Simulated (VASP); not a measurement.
The system is S.

```
S
1.0
     0.00000    6.43300   12.24300
     5.23250    0.00000   12.24300
     5.23250    6.43300    0.00000
S
32
Direct
  0.36490 0.48210 0.47970
  0.67330 0.47970 0.48210
  0.47970 0.67330 0.36490
  0.48210 0.36490 0.67330
  0.57670 0.77030 0.76790
  0.77030 0.57670 0.88510
  0.76790 0.88510 0.57670
  0.88510 0.76790 0.77030
  0.23450 0.36290 0.45530
  0.94730 0.45530 0.36290
  0.45530 0.94730 0.23450
  0.36290 0.23450 0.94730
  0.30270 0.79470 0.88710
  0.79470 0.30270 0.01550
  0.88710 0.01550 0.30270
  0.01550 0.88710 0.79470
  0.43460 0.30740 0.35640
  0.90160 0.35640 0.30740
  0.35640 0.90160 0.43460
  0.30740 0.43460 0.90160
  0.34840 0.89360 0.94260
  0.89360 0.34840 0.81540
  0.94260 0.81540 0.34840
  0.81540 0.94260 0.89360
  0.87510 0.63290 0.18950
  0.63290 0.87510 0.30250
  0.18950 0.30250 0.87510
  0.30250 0.18950 0.63290
  0.61710 0.37490 0.94750
  0.06050 0.94750 0.37490
  0.94750 0.06050 0.61710
  0.37490 0.61710 0.06050
```

```yaml
Program: VASP 6.6.1
Task: relaxation of cell and atoms
Functional: PBEsol
Potentials_or_basis: VASP PAW PBE potentials, release 64 (S)
Cutoff: 600 eV
k_mesh: 3 × 3 × 3
Occupations: fermi-dirac, width 0.05 eV
Spin: no spin polarisation
```

At the start: pressure 0.8 GPa; volume 25.76 Å³/atom.

Task: Where does the relaxation end?

Result: Over 6 steps the energy falls by 2.1 meV/atom and the volume is 26.17 Å³/atom (+1.6 %); space group Fddd (No. 70, to 0.1 Å) before and after.

The path:
| step | energy change (eV) | largest force (eV/Å) | pressure (GPa) | volume (Å³) |
| --- | --- | --- | --- | --- |
| 1 | 0.0000 | 0.2757 | 0.75 | 824.22 |
| 2 | -0.0294 | 0.2629 | -0.56 | 838.68 |
| 3 | -0.0410 | 0.1815 | -0.11 | 833.59 |
| 4 | -0.0631 | 0.0694 | 0.01 | 835.67 |
| 5 | -0.0643 | 0.0630 | 0.05 | 836.26 |
| 6 | -0.0671 | 0.0188 | -0.02 | 837.48 |

Final structure:
```xyz
32
Lattice="0.0000 6.4615 12.3436 5.2501 0.0000 12.3436 5.2501 6.4615 0.0000" Properties=species:S:1:pos:R:3 pbc="T T T"
S     5.0403    5.4582   10.4633
S     5.0403    7.4647   14.2239
S     5.4600    5.4582   14.2239
S     5.4600    7.4647   10.4633
S     8.0851    8.6889   16.6351
S     7.6654   10.6955   16.6351
S     7.6654    8.6889   20.3957
S     8.0851   10.6955   20.3957
S     4.2799    4.4589    7.3746
S     4.2799    8.4640   17.3126
S     6.2204    4.4589   17.3126
S     6.2204    8.4640    7.3746
S     8.8455    7.6896   13.5464
S     1.6548    5.2333   13.5464
S     1.6548    7.6896   11.1408
S     8.8455    5.2333   11.1408
S     3.4926    5.0958    9.1622
S     3.4926    7.8271   15.5250
S     7.0077    5.0958   15.5250
S     7.0077    7.8271    9.1622
S     9.6328    8.3266   15.3340
S     6.1177   11.0578   15.3340
S     6.1177    8.3266   21.6968
S     9.6328   11.0578   21.6968
S     4.3149    6.8877   18.6257
S     6.1854    6.0352   18.6257
S     6.1854    6.8877    6.0615
S     4.3149    6.0352    6.0615
S     6.9400   10.1184   12.2332
S     6.9400    2.8045   12.4539
S     3.5603   10.1184   12.4539
S     3.5603    2.8045   12.2332
```

Caveat: this functional lacks dispersion, which holds the molecules together, so the pressure and a relaxed volume are unreliable; the PAW data sets were made with another functional, which shifts forces and pressure a little.

Run time: the PBEsol cell relaxation behind this (32 atoms in its input) took 15 min (wall time) on one NVIDIA H100 GPU, with one MPI rank of AMD EPYC 7R13 (Zen 3). Command: `mpirun -np 1 vasp_std > vasp.out`. The host and GPU were shared, so the time is rough.
